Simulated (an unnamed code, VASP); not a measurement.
# One calculation of BaPtPbSe3, two programs

The input INCAR:

```
SYSTEM = BaPtPbSe3
  PREC = Accurate
  ENCUT = 500
  EDIFF = 1E-7
  ISMEAR = 0
  SIGMA = 0.15
  LREAL = .False.
  LASPH = .True.
  NELM = 120
  ALGO = Normal
  ISIF = 3
  LWAVE = .False.
  LCHARG = .False.
  GGA = PE
  IBRION = 2
  NSW = 36
  EDIFFG = -0.08
  GGA_COMPAT = .False.
  NELMIN = 4
```

File KPOINTS:

```
Automatic mesh
0
Gamma
  3 3 1
  0 0 0
```

Contents of POSCAR:

```
BaPtPbSe3
1.0
    4.3306410500      0.0000000000      0.0000000000
   -2.1653205200      3.7504451600      0.0000000000
    0.0000000000      0.0000000000     10.7975067700
Ba Pt Pb Se
1 1 1 3
Direct
    0.3333333300      0.6666666700      0.6634089900
    0.6666666700      0.3333333300      0.3500950000
    0.0000000000      0.0000000000      0.9994310100
    0.6666666700      0.3333333300      0.8238899700
    0.3333333300      0.6666666700      0.1693140000
    0.0000000000      0.0000000000      0.4938600100
```

Input for the unnamed code:

```yaml
crystal:
  lattice:
    - [4.33064105, 0.0, 0.0]
    - [-2.16532052, 3.75044516, 0.0]
    - [0.0, 0.0, 10.79750677]
  atoms:
    - { symbol: Ba, position: [0.33333333, 0.66666667, 0.66340899] }
    - { symbol: Pt, position: [0.66666667, 0.33333333, 0.350095] }
    - { symbol: Pb, position: [0.0, 0.0, 0.99943101] }
    - { symbol: Se, position: [0.66666667, 0.33333333, 0.82388997] }
    - { symbol: Se, position: [0.33333333, 0.66666667, 0.169314] }
    - { symbol: Se, position: [0.0, 0.0, 0.49386001] }
basis:
  ecutwfc: 420
kpoints:
  mp_grid: { grid: [3, 3, 1] }
hamiltonian:
  xc: pbe
scf:
  occupations: { method: gaussian, width: 0.15 }
  lower_state_search: "off"
output:
  forces: true
  stress: true
  eigenvalues: true
relax:
  adjacent_minimum: "off"
  f_tol: 0.08
  max_steps: 16
  cell: { stress_tol: 0.8 }
```

Change from the starting cell: species swapped into the LiGeSbTe3 type (P3m1, No. 156).

Alike in both runs: task relaxation of cell and atoms; functional PBE; k mesh 3 × 3 × 1; occupations gaussian, width 0.15 eV; no spin polarisation.

|  | VASP | unnamed code |
| --- | --- | --- |
| version | VASP 6.6.1 | unnamed code |
| potentials or method | VASP PAW PBE potentials, release 64 (Ba_sv, Pt, Pb_d, Se) | scalar-relativistic, plane waves, PAW |
| plane-wave cutoff (eV) | 500 | 420 |
| valence electrons in the cell | 52 | 90 |

The unnamed code gave:

- gap on the k mesh at the Fermi level, each at its own relaxed structure (eV): none
- relaxed volume (Å³/atom): 27.34
- relaxed length of the cell vector where the two differ most in proportion (Å): 4.318

**Question.** Estimate VASP's values.

**Answer.** gap on the k mesh at the Fermi level, each at its own relaxed structure (eV): none; relaxed volume (Å³/atom): 27.50; relaxed length of the cell vector where the two differ most in proportion (Å): 4.334.

A gap of «none» marks a metal or a gap that the smearing closes. VASP's potentials hold 52 valence electrons a cell and the unnamed code's 90, so a difference there can come from the potentials and not from the codes.

The k mesh is coarse, so the values compare programs but aren't converged. Neither program's run includes spin-orbit coupling.

Cost of the runs:

- unnamed code: 45 s of wall time on 1 thread of an AMD EPYC 7R43 (Zen 3), started by `dft run input.yaml --threads 1 --pin off --max-ram 2560MiB --backend cpu --events-out ev --progress --plain --runs-dir out`.

Each time is that of a single run on a shared host, so it is rough. The unnamed code's time covers its whole relaxation, of 9 steps. The unnamed code was a development build.
